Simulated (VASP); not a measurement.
# Pt (Fm-3m) in VASP: further runs, part 2 of 2

VASP 6.6.1. Earlier steps stand in the parts before.

## (5) Single point, r2SCAN (8.42 Å³/atom)

This run uses another cell than the first one, of 8.42 Å³/atom.

POSCAR reads:

```
Pt
1.0
    0.0000000000      1.6144597530      1.6144597530
    1.6144597530      0.0000000000      1.6144597530
    1.6144597530      1.6144597530      0.0000000000
Pt
1
Direct
    0.0000000000      0.0000000000      0.0000000000
```

INCAR.step1 reads:

```
SYSTEM = Pt
  PREC = Accurate
  ENCUT = 550
  ISMEAR = -1
  SIGMA = 0.08
  LREAL = .FALSE.
  LASPH = .TRUE.
  NELM = 120
  NBANDS = 11
  GGA = PE
  ALGO = Normal
  EDIFF = 1E-5
  LWAVE = .TRUE.
  LCHARG = .FALSE.
  GGA_COMPAT = .FALSE.
```

INCAR.step2 reads:

```
SYSTEM = Pt
  PREC = Accurate
  ENCUT = 550
  EDIFF = 1E-6
  ISMEAR = -1
  SIGMA = 0.08
  LREAL = .FALSE.
  LASPH = .TRUE.
  NELM = 120
  ALGO = Normal
  ISIF = 2
  LWAVE = .FALSE.
  LCHARG = .FALSE.
  METAGGA = R2SCAN
  LMIXTAU = .TRUE.
  NBANDS = 11
  ISTART = 1
  GGA_COMPAT = .FALSE.
```

KPOINTS reads:

```
regular mesh
0
G
  17 17 17
  0 0 0
```

Potentials or basis: VASP PAW PBE potentials, release 64 (Pt).

On the command line:

```
$ cat potpaw_PBE.64/Pt/POTCAR > POTCAR
$ cp INCAR.step1 INCAR
$ mpirun -np 1 vasp_std > vasp.out
$ cp INCAR.step2 INCAR
$ mpirun -np 1 vasp_std > vasp.out
```

OUTCAR:

```text
SYSTEM = Pt
   PREC = Accurate
   ENCUT = 550
   EDIFF = 1E-6
   ISMEAR = -1
   LREAL = .FALSE.
   LASPH = .TRUE.
   NELM = 120
   ISIF = 2
   METAGGA = R2SCAN
   ISTART = 1

 ion  position               nearest neighbor table
   1  0.000  0.000  0.000-

  LATTYP: Found a face centered cubic cell.
 ALAT       =     3.2289195060

  Lattice vectors:

 A1 = (   0.0000000000,   1.6144597530,   1.6144597530)
 A2 = (   1.6144597530,   0.0000000000,   1.6144597530)
 A3 = (   1.6144597530,   1.6144597530,   0.0000000000)

Analysis of symmetry for initial positions (statically):
=====================================================================
 Subroutine PRICEL returns:
 Original cell was already a primitive cell.

 Routine SETGRP: Setting up the symmetry group for a
 face centered cubic supercell.

 Subroutine GETGRP returns: Found 48 space group operations
 (whereof 48 operations were pure point group operations)
 out of a pool of 48 trial point group operations.

The static configuration has the point symmetry O_h .

Analysis of symmetry for dynamics (positions and initial velocities):
=====================================================================
 Subroutine PRICEL returns:
 Original cell was already a primitive cell.

 Routine SETGRP: Setting up the symmetry group for a
 face centered cubic supercell.

 Subroutine GETGRP returns: Found 48 space group operations
 (whereof 48 operations were pure point group operations)
 out of a pool of 48 trial point group operations.

The dynamic configuration has the point symmetry O_h .

 Subroutine INISYM returns: Found 48 space group operations
 (whereof 48 operations are pure point group operations),
 and found     1 'primitive' translations

----------------------------------------------------------------------------------------

                                     Primitive cell

  volume of cell :       8.4161
[... 111 lines left out ...]
   LORBIT       =      0    0 simple, 1 ext, 2 COOP (PROOUT), +10 PAW based schemes
   METAGGA = R2SCAN    functional components
   LHFCALC =     F    Hartree Fock is set to
   AEXX    =    0.0000 exact exchange contribution
   IVDW    =     0    specifies the selected vdW correction
   LEPSILON=     F    determine dielectric tensor
   LRPA    =     F    only Hartree local field effects (RPA)
 non-spin polarized calculation
  energy-cutoff  :      550.00
  volume of cell :        8.42
 maximum number of plane-waves:       262
 NGX is ok and might be reduce to    18

 number of electron      10.0000001 magnetization

 Free energy of the ion-electron system (eV)
  ---------------------------------------------------
  ext. energy  EPLUGINS =         0.00000000
  ---------------------------------------------------
  free energy    TOTEN  =       -42.32760963 eV

  energy without entropy =      -42.31414199  energy(sigma->0) =      -42.32087581

 E-fermi :  26.5704     XC(G=0): -19.0006

 val. band max:       26.4993480306   @ k =  -0.4706   0.1765   0.0588
 cond. band min:      26.5840861084   @ k =  -0.3529   0.0588   0.0000
 fundamental gap:      0.0847380778
 Fermi energy:        26.5704157675

 k-point     1 :       0.0000    0.0000    0.0000
  band No.  band energies     occupation
      1       7.7710      2.00000
      2      16.7529      2.00000
      3      16.7529      2.00000
      4      16.7529      2.00000
      5      22.3104      2.00000
      6      22.3104      2.00000
      7      37.4161      0.00000
      8      46.6600      0.00000
      9      46.6600      0.00000
     10      46.6600      0.00000
     11      54.8923      0.00000
[... 309 lines left out ...]
 k-point    24 :      -0.1176    0.0588    0.0000
  band No.  band energies     occupation
      1       9.4077      2.00000
      2      15.7839      2.00000
      3      17.4308      2.00000
      4      17.5767      2.00000
      5      21.2022      2.00000
      6      22.3775      2.00000
      7      40.3965      0.00000
      8      43.5015      0.00000
      9      48.5031      0.00000
     10      50.4121      0.00000
     11      56.1614      0.00000

 [... further k-points ...]

------------------------ aborting loop because EDIFF is reached ----------------------------------------

  FORCE on cell =-STRESS in cart. coord.  units (eV):
  Direction    XX          YY          ZZ          XY          YZ          ZX
  --------------------------------------------------------------------------------------
  -------------------------------------------------------------------------------------
  Total       40.2482923     40.2482923     40.2482923      0.0000000      0.0000000     -0.0000000
  in kB     7662.0745953   7662.0745953   7662.0745953      0.0000000      0.0000000     -0.0000000
  external PRESSURE =    7662.0745953 kB  Pullay stress =       0.0000000 kB

 VOLUME and BASIS-vectors are now :
 -----------------------------------------------------------------------------
  energy-cutoff  :      550.00
  volume of cell :        8.42
      direct lattice vectors                 reciprocal lattice vectors
     0.000000000  1.614459753  1.614459753    -0.309701124  0.309701124  0.309701124
     1.614459753  0.000000000  1.614459753     0.309701124 -0.309701124  0.309701124
     1.614459753  1.614459753  0.000000000     0.309701124  0.309701124 -0.309701124

 POSITION                                       TOTAL-FORCE (eV/Angst)
 -----------------------------------------------------------------------------------
      0.00000      0.00000      0.00000         0.000000      0.000000      0.000000
 -----------------------------------------------------------------------------------
    total drift:                               -0.000000      0.000000     -0.000000

  FREE ENERGIE OF THE ION-ELECTRON SYSTEM (eV)
  ---------------------------------------------------
  free  energy   TOTEN  =       -42.3276096264 eV

  energy  without entropy=      -42.3141419897  energy(sigma->0) =      -42.32087581
```

OUTCAR.step1:

```text
SYSTEM = Pt
   PREC = Accurate
   ENCUT = 550
   ISMEAR = -1
   LREAL = .FALSE.
   LASPH = .TRUE.
[... 553 lines left out ...]
 -----------------------------------------------------------------------------------
      0.00000      0.00000      0.00000        -0.000000     -0.000000      0.000000
 -----------------------------------------------------------------------------------
    total drift:                               -0.000000      0.000000     -0.000000

  FREE ENERGIE OF THE ION-ELECTRON SYSTEM (eV)
  ---------------------------------------------------
  free  energy   TOTEN  =         3.2147818549 eV

  energy  without entropy=        3.2281557068  energy(sigma->0) =        3.22146878
```

OSZICAR.step1:

```text
N       E                     dE             d eps       ncg     rms          rms(c)
DAV:   1     0.551990913436E+02    0.55199E+02   -0.59807E+03  3638   0.953E+02
DAV:   2     0.315800863214E+01   -0.52041E+02   -0.50285E+02  4147   0.216E+02
DAV:   3     0.257092586895E+01   -0.58708E+00   -0.58635E+00  4652   0.213E+01
DAV:   4     0.256975052212E+01   -0.11753E-02   -0.11752E-02  4595   0.106E+00
DAV:   5     0.256974732349E+01   -0.31986E-05   -0.31992E-05  4836   0.464E-02    0.684E+01
DAV:   6     0.298028810502E+01    0.41054E+00   -0.21068E-02  4488   0.111E+00    0.409E+01
DAV:   7     0.321531929536E+01    0.23503E+00   -0.52050E-02  4479   0.170E+00    0.264E-01
DAV:   8     0.321494518964E+01   -0.37411E-03   -0.66271E-04  4607   0.221E-01    0.136E-01
DAV:   9     0.321477531902E+01   -0.16987E-03   -0.79914E-05  5473   0.539E-02    0.289E-02
DAV:  10     0.321478185491E+01    0.65359E-05   -0.67233E-06  3233   0.263E-02
   1 F= 0.32147819E+01 E0= 0.32214688E+01  d E =-.133739E-01
```

Run time: 46 s. Hardware: 1 thread of Intel Xeon 8481C, shared host; peak memory 0.14 GiB.

The run converged, but its numbers aren't listed here, since they failed a check.

Caveat: the cell stands under pressure; the PAW data sets were made with another functional, which shifts forces and pressure a little; spin-orbit coupling is left out, which moves the levels of the heavy elements.

## (6) Single point, r2SCAN (13.47 Å³/atom)

This run uses another cell than the first one, of 13.47 Å³/atom.

POSCAR reads:

```
Pt
1.0
    0.0000000000      1.8882835822      1.8882835822
    1.8882835822      0.0000000000      1.8882835822
    1.8882835822      1.8882835822      0.0000000000
Pt
1
Direct
    0.0000000000      0.0000000000      0.0000000000
```

INCAR.step1 reads:

```
PREC = Accurate
ENCUT = 550
ISMEAR = -1
SIGMA = 0.08
LREAL = False
LASPH = True
NELM = 120
NBANDS = 11
GGA = PE
ALGO = Normal
EDIFF = 1E-5
LWAVE = True
LCHARG = False
GGA_COMPAT = False
```

INCAR.step2 reads:

```
PREC = Accurate
ENCUT = 550
EDIFF = 1E-6
ISMEAR = -1
SIGMA = 0.08
LREAL = False
LASPH = True
NELM = 120
ALGO = Normal
ISIF = 2
LWAVE = False
LCHARG = True
METAGGA = R2SCAN
LMIXTAU = True
LELF = True
LVHAR = True
NBANDS = 11
ISTART = 1
GGA_COMPAT = False
```

KPOINTS reads:

```
regular mesh
0
Gamma
  17 17 17
```

Potentials or basis: VASP PAW PBE potentials, release 64 (Pt).

On the command line:

```
$ cat potpaw_PBE.64/Pt/POTCAR > POTCAR
$ cp INCAR.step1 INCAR
$ mpirun -np 1 vasp_std > vasp.out
$ cp INCAR.step2 INCAR
$ mpirun -np 1 vasp_std > vasp.out
```

Run time: 87 s. Hardware: 1 thread of AMD EPYC (Zen 3), shared host; peak memory 0.12 GiB.

Results (log left out):

* Free energy: -51.2634 eV
* Pressure: 50.5 GPa
* Band gap on the k mesh: zero (bands 5 and 6 overlap by 2.82 eV)

Levels at points of the mesh, in eV from the Fermi level:
```tsv
k point	band 2	band 3	band 4	band 5	band 6	band 7	band 8	band 9
(0.00, 0.00, 0.00)	-4.71	-4.71	-4.71	-2.09	-2.09	15.05	20.92	20.92
```

Caveat: the cell stands under pressure; the PAW data sets were made with another functional, which shifts forces and pressure a little; spin-orbit coupling is left out, which moves the levels of the heavy elements.

## (7) The runs side by side

```tsv
cell	smearing	gap on the mesh (eV)	pressure (GPa)
a = 2.730 Å, angles 60.0°, 1 atom	fermi-dirac 0.08 eV	none	20.9
a = 2.730 Å, angles 60.0°, 1 atom	methfessel-paxton 0.01 eV	none	20.7
a = 2.670 Å, angles 60.0°, 1 atom	fermi-dirac 0.08 eV	none	50.5
```

Alike in all rows: task single point; level r2SCAN; potentials or basis VASP PAW PBE potentials, release 64 (Pt); no spin polarisation; k mesh 17 × 17 × 17; cutoff (eV) 550.

Caveats: the cell stands under pressure; the PAW data sets were made with another functional, which shifts forces and pressure a little; spin-orbit coupling is left out, which moves the levels of the heavy elements.

Total energies depend on the potentials used, so only differences within one code and one set of settings carry meaning.

The gap in the log of VASP goes by the Fermi energy; the results here count the filled bands.